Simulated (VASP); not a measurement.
# AlN (P6_3mc) in VASP: single point with PBE

Aim: the single point of AlN with PBE.

Everything below comes from runs of VASP 6.6.1. Logs are shortened: lines on timing, memory, paths and dates and some standing lists are left out, and cuts for length are marked.

### 1 The cell of the first run

Symmetry: P6_3mc, No. 186, hexagonal system. The conventional cell has a = 3.130 Å, b = 3.130 Å, c = 5.017 Å, α = 90.00°, β = 90.00°, γ = 120.00°. Al (site symmetry 3m) has 4 N at 1.90 to 1.91 Å within 2.5 Å. Within 2.5 Å of N (site symmetry 3m) lie 4 Al at 1.90 to 1.91 Å.

### 2 Single point, PBE

INCAR reads:

```
SYSTEM = AlN
ALGO = Normal ; EDIFF = 1E-6
ENCUT = 600 ; GGA = PE
GGA_COMPAT = .FALSE. ; ISIF = 2
ISMEAR = 0 ; LASPH = .TRUE.
LCHARG = .FALSE. ; LREAL = .FALSE.
LWAVE = .FALSE. ; NBANDS = 16
NELM = 120 ; PREC = Accurate
SIGMA = 0.02
```

KPOINTS reads:

```
k-points
0
G
  9 9 6
  0 0 0
```

POSCAR reads:

```
AlN
1.0
    3.1297638594      0.0000000000      0.0000000000
   -1.5648819297      2.7104550101      0.0000000000
    0.0000000000      0.0000000000      5.0173207051
Al N
2 2
Direct
    0.3333333333      0.6666666667     -0.0022711162
    0.6666666667      0.3333333333      0.4977288838
    0.3333333333      0.6666666667      0.3792711162
    0.6666666667      0.3333333333      0.8792711162
```

Potentials or basis: VASP PAW PBE potentials, release 64 (Al, N).

Started as:

```
> cat potpaw_PBE.64/Al/POTCAR potpaw_PBE.64/N/POTCAR > POTCAR
> mpirun -np 1 vasp_std > vasp.out
```

OUTCAR:

```text
SYSTEM = AlN
   EDIFF = 1E-6
   ENCUT = 600
   GGA = PE
   ISIF = 2
   ISMEAR = 0
   LASPH = .TRUE.
   LREAL = .FALSE.
   NELM = 120
   PREC = Accurate

 ion  position               nearest neighbor table
   1  0.333  0.667  0.998-   4 1.90   4 1.90   4 1.90   3 1.91   2 3.09   2 3.09   2 3.09   2 3.09
                             2 3.09   2 3.09
   2  0.667  0.333  0.498-   3 1.90   3 1.90   3 1.90   4 1.91   1 3.09   1 3.09   1 3.09   1 3.09
                             1 3.09   1 3.09
   3  0.333  0.667  0.379-   2 1.90   2 1.90   2 1.90   1 1.91
   4  0.667  0.333  0.879-   1 1.90   1 1.90   1 1.90   2 1.91

  LATTYP: Found a hexagonal cell.
 ALAT       =     3.1297638594
 C/A-ratio  =     1.6030988057

  Lattice vectors:

 A1 = (   3.1297638594,   0.0000000000,   0.0000000000)
 A2 = (  -1.5648819297,   2.7104550101,   0.0000000000)
 A3 = (   0.0000000000,   0.0000000000,   5.0173207051)

Analysis of symmetry for initial positions (statically):
=====================================================================
 Subroutine PRICEL returns:
 Original cell was already a primitive cell.

 Routine SETGRP: Setting up the symmetry group for a
 hexagonal supercell.

 Subroutine GETGRP returns: Found 12 space group operations
 (whereof  6 operations were pure point group operations)
 out of a pool of 24 trial point group operations.

The static configuration has the point symmetry C_3v.
 The point group associated with its full space group is C_6v.

Analysis of symmetry for dynamics (positions and initial velocities):
=====================================================================
 Subroutine PRICEL returns:
 Original cell was already a primitive cell.

 Routine SETGRP: Setting up the symmetry group for a
 hexagonal supercell.

 Subroutine GETGRP returns: Found 12 space group operations
 (whereof  6 operations were pure point group operations)
 out of a pool of 24 trial point group operations.

The dynamic configuration has the point symmetry C_3v.
 The point group associated with its full space group is C_6v.

 Subroutine INISYM returns: Found 12 space group operations
 (whereof  6 operations are pure point group operations),
 and found     1 'primitive' translations

----------------------------------------------------------------------------------------

                                     Primitive cell

  volume of cell :      42.5624

  direct lattice vectors                    reciprocal lattice vectors
     3.129763859  0.000000000  0.000000000     0.319512923  0.184470872  0.000000000
    -1.564881930  2.710455010  0.000000000     0.000000000  0.368941745  0.000000000
     0.000000000  0.000000000  5.017320705     0.000000000  0.000000000  0.199309564

  length of vectors
     3.129763859  3.129763859  5.017320705     0.368941745  0.368941745  0.199309564

  position of ions in fractional coordinates (direct lattice)
     0.333333333  0.666666667  0.997728884
     0.666666667  0.333333333  0.497728884
     0.333333333  0.666666667  0.379271116
     0.666666667  0.333333333  0.879271116

  ion indices of the primitive-cell ions
   primitive index   ion index
                 1           1
                 2           2
                 3           3
                 4           4

----------------------------------------------------------------------------------------

 KPOINTS: k-points

Automatic generation of k-mesh.
 Grid dimensions read from file:
 generate k-points for:    9    9    6

 Generating k-lattice:

  Cartesian coordinates                     Fractional coordinates (reciprocal lattice)
     0.035501436  0.020496764  0.000000000     0.111111111  0.000000000  0.000000000
     0.000000000  0.040993527  0.000000000     0.000000000  0.111111111  0.000000000
     0.000000000  0.000000000  0.033218261     0.000000000  0.000000000  0.166666667

  Length of vectors
     0.040993527  0.040993527  0.033218261

  Shift w.r.t. Gamma in fractional coordinates (k-lattice)
     0.000000000  0.000000000  0.000000000

 Subroutine IBZKPT returns following result:
 ===========================================

 Found     48 irreducible k-points:

 Following reciprocal coordinates:
            Coordinates               Weight
  0.000000  0.000000  0.000000      1.000000
  0.111111 -0.000000  0.000000      6.000000
  0.222222 -0.000000  0.000000      6.000000
  0.333333  0.000000  0.000000      6.000000
  0.444444 -0.000000  0.000000      6.000000
  0.111111  0.111111  0.000000      6.000000
[... 16 lines left out ...]
  0.333333  0.222222  0.166667     24.000000
  0.333333  0.333333  0.166667      4.000000
 [... further k-points ...]
   k-points           NKPTS =     48   k-points in BZ     NKDIM =     48   number of bands    NBANDS=     16
   number of dos      NEDOS =    301   number of ions     NIONS =      4
   total plane-waves  NPLWV =  31360
   dimension x,y,z NGX =    28 NGY =   28 NGZ =   40
   dimension x,y,z NGXF=    56 NGYF=   56 NGZF=   80
   ions per type =               2   2
   NGX,Y,Z   is equivalent  to a cutoff of  14.87, 14.87, 13.25 a.u.
   NGXF,Y,Z  is equivalent  to a cutoff of  29.75, 29.75, 26.51 a.u.
 SYSTEM =  AlN
   PREC   = accura    normal or accurate (medium, high low for compatibility)
   ISTART =      0    job   : 0-new  1-cont  2-samecut
   ICHARG =      2    charge: 1-file 2-atom 10-const
   ISPIN  =      1    spin polarized calculation?
   LNONCOLLINEAR =      F non collinear calculations
   LSORBIT =      F    spin-orbit coupling
   LASPH  =      T    aspherical Exc in radial PAW
   ENCUT  =  600.0 eV  44.10 Ry    6.64 a.u.   6.25  6.25 10.02*2*pi/ulx,y,z
   NELM   =    120;   NELMIN=  2; NELMDL= -5     # of ELM steps
   EDIFF  = 0.1E-05   stopping-criterion for ELM
   LREAL  =      F    real-space projection
   EDIFFG = 0.1E-04   stopping-criterion for IOM
   NSW    =      0    number of steps for IOM
   IBRION =     -1    ionic relax: 0-MD 1-quasi-New 2-CG
   NFREE  =      0    steps in history (QN), initial steepest desc. (CG)
   ISIF   =      2    stress and relaxation
   ISYM   =      2    0-nonsym 1-usesym 2-fastsym
   POTIM  = 0.5000    time-step for ionic-motion
   TEBEG  =    0.0;   TEEND  =   0.0 temperature during run
   PSTRESS=    0.0 pullay stress
   NELECT =      16.0000    total number of electrons
   NUPDOWN=      -1.0000    fix difference up-down
   EMIN   =  10.00;   EMAX   =-10.00  energy-range for DOS
   EFERMI =   0.00;   METHOD = LEGACY
   ISMEAR =     0;   SIGMA  =   0.02  broadening in eV -4-tet -1-fermi 0-gaus
   EFERMI_NEDOS =   21; number of points for ismear=-14 and -15
   IALGO  =     38    algorithm
   IMIX   =      4    mixing-type and parameters
     AMIX     =   0.40;   BMIX     =  1.00
     AMIX_MAG =   1.60;   BMIX_MAG =  1.00
  volume/ion in A,a.u.               =      10.64        71.81
  Fermi-wavevector in a.u.,A,eV,Ry     =   1.181516  2.232742 18.993462  1.395980
  Thomas-Fermi vector in A             =   2.317788
   LORBIT       =      0    0 simple, 1 ext, 2 COOP (PROOUT), +10 PAW based schemes
   GGA     = PE    functional components
   LHFCALC =     F    Hartree Fock is set to
   AEXX    =    0.0000 exact exchange contribution
   IVDW    =     0    specifies the selected vdW correction
   LEPSILON=     F    determine dielectric tensor
   LRPA    =     F    only Hartree local field effects (RPA)
 non-spin polarized calculation
 Gauss-broadening in eV      SIGMA  =   0.02
  energy-cutoff  :      600.00
  volume of cell :       42.56
 maximum number of plane-waves:      1448
 NGX is ok and might be reduce to    28

 number of electron      16.0000000 magnetization

 Free energy of the ion-electron system (eV)
  ---------------------------------------------------
  ext. energy  EPLUGINS =         0.00000000
  ---------------------------------------------------
  free energy    TOTEN  =       -29.78356480 eV

  energy without entropy =      -29.78356480  energy(sigma->0) =      -29.78356480

 E-fermi :   6.1374     XC(G=0): -10.8289

 val. band max:        5.9682344396   @ k =   0.0000   0.0000   0.0000
 cond. band min:      10.0153447093   @ k =   0.0000   0.0000   0.0000
 fundamental gap:      4.0471102697
 Fermi energy:         6.1373621690

 k-point     1 :       0.0000    0.0000    0.0000
  band No.  band energies     occupation
      1      -9.1025      2.00000
      2      -7.0187      2.00000
      3       0.0605      2.00000
      4       5.1225      2.00000
      5       5.1225      2.00000
      6       5.7653      2.00000
[... 8 lines left out ...]
     15      18.9377      0.00000
     16      18.9377      0.00000

 k-point     2 :       0.1111   -0.0000    0.0000
  band No.  band energies     occupation
      1      -8.9492      2.00000
      2      -6.9329      2.00000
      3       0.2445      2.00000
      4       4.4256      2.00000
      5       4.9288      2.00000
      6       5.0849      2.00000
[... 8 lines left out ...]
     15      18.8089      0.00000
     16      18.9738      0.00000

 k-point     3 :       0.2222   -0.0000    0.0000
  band No.  band energies     occupation
      1      -8.5146      2.00000
      2      -6.7179      2.00000
      3       0.7787      2.00000
      4       2.9433      2.00000
      5       3.8388      2.00000
      6       4.5290      2.00000
[... 8 lines left out ...]
     15      17.9749      0.00000
     16      18.7833      0.00000

 k-point     4 :       0.3333    0.0000    0.0000
  band No.  band energies     occupation
      1      -7.8901      2.00000
      2      -6.5102      2.00000
      3       1.5113      2.00000
      4       1.6183      2.00000
      5       2.6762      2.00000
      6       4.1561      2.00000
[... 8 lines left out ...]
     15      17.8693      0.00000
     16      20.1886      0.00000

 k-point     5 :       0.4444   -0.0000    0.0000
  band No.  band energies     occupation
      1      -7.3015      2.00000
      2      -6.4876      2.00000
      3       0.7012      2.00000
      4       1.9422      2.00000
      5       2.4823      2.00000
      6       3.9415      2.00000
[... 8 lines left out ...]
     15      18.5302      0.00000
     16      20.9158      0.00000

 k-point     6 :       0.1111    0.1111    0.0000
  band No.  band energies     occupation
      1      -8.6548      2.00000
      2      -6.7818      2.00000
      3       0.6040      2.00000
      4       3.6035      2.00000
      5       3.8167      2.00000
      6       4.8518      2.00000
[... 8 lines left out ...]
     15      18.2646      0.00000
     16      19.0033      0.00000
[... 267 lines left out ...]
 k-point    21 :       0.4444    0.1111    0.1667
  band No.  band energies     occupation
      1      -7.0692      2.00000
      2      -6.5391      2.00000
      3       0.5814      2.00000
      4       1.5810      2.00000
      5       2.9843      2.00000
      6       3.6917      2.00000
[... 8 lines left out ...]
     15      18.5338      0.00000
     16      20.7572      0.00000

 k-point    22 :       0.2222    0.2222    0.1667
  band No.  band energies     occupation
      1      -7.4940      2.00000
      2      -6.5225      2.00000
      3       1.4331      2.00000
      4       1.6720      2.00000
      5       2.9249      2.00000
      6       3.3430      2.00000
[... 8 lines left out ...]
     15      18.0302      0.00000
     16      20.7379      0.00000

 k-point    23 :       0.3333    0.2222    0.1667
  band No.  band energies     occupation
      1      -6.9906      2.00000
      2      -6.5123      2.00000
      3       1.0431      2.00000
      4       1.7014      2.00000
      5       2.5136      2.00000
      6       3.5136      2.00000
[... 8 lines left out ...]
     15      18.6021      0.00000
     16      20.5582      0.00000

 k-point    24 :       0.3333    0.3333    0.1667
  band No.  band energies     occupation
      1      -6.6601      2.00000
      2      -6.6601      2.00000
      3       1.3531      2.00000
      4       1.8356      2.00000
      5       1.8356      2.00000
      6       3.3252      2.00000
[... 8 lines left out ...]
     15      18.9205      0.00000
     16      20.8055      0.00000

 [... further k-points ...]

------------------------ aborting loop because EDIFF is reached ----------------------------------------

  FORCE on cell =-STRESS in cart. coord.  units (eV):
  Direction    XX          YY          ZZ          XY          YZ          ZX
  --------------------------------------------------------------------------------------
  -------------------------------------------------------------------------------------
  Total       -0.0819490     -0.0819490     -0.0693489      0.0000000      0.0000000      0.0000000
  in kB       -3.0848106     -3.0848106     -2.6105056      0.0000000      0.0000000      0.0000000
  external PRESSURE =      -2.9267089 kB  Pullay stress =       0.0000000 kB

 VOLUME and BASIS-vectors are now :
 -----------------------------------------------------------------------------
  energy-cutoff  :      600.00
  volume of cell :       42.56
      direct lattice vectors                 reciprocal lattice vectors
     3.129763859  0.000000000  0.000000000     0.319512923  0.184470872  0.000000000
    -1.564881930  2.710455010  0.000000000     0.000000000  0.368941745  0.000000000
     0.000000000  0.000000000  5.017320705     0.000000000  0.000000000  0.199309564

 POSITION                                       TOTAL-FORCE (eV/Angst)
 -----------------------------------------------------------------------------------
     -0.00000      1.80697      5.00593        -0.000000      0.000000      0.000765
      1.56488      0.90349      2.49727        -0.000000     -0.000000      0.000765
     -0.00000      1.80697      1.90292        -0.000000     -0.000000     -0.000765
      1.56488      0.90349      4.41159         0.000000     -0.000000     -0.000765
 -----------------------------------------------------------------------------------
    total drift:                               -0.000000      0.000000      0.000446

  FREE ENERGIE OF THE ION-ELECTRON SYSTEM (eV)
  ---------------------------------------------------
  free  energy   TOTEN  =       -29.7835648048 eV

  energy  without entropy=      -29.7835648048  energy(sigma->0) =      -29.78356480
```

It took 33 s on 1 thread of Intel Xeon (Emerald Rapids), shared host; peak memory 0.19 GiB.

Results:

| Property | Result |
| --- | --- |
| Free energy | -29.7836 eV |
| Pressure | -0.3 GPa |
| Band gap on the k mesh | 4.05 eV |
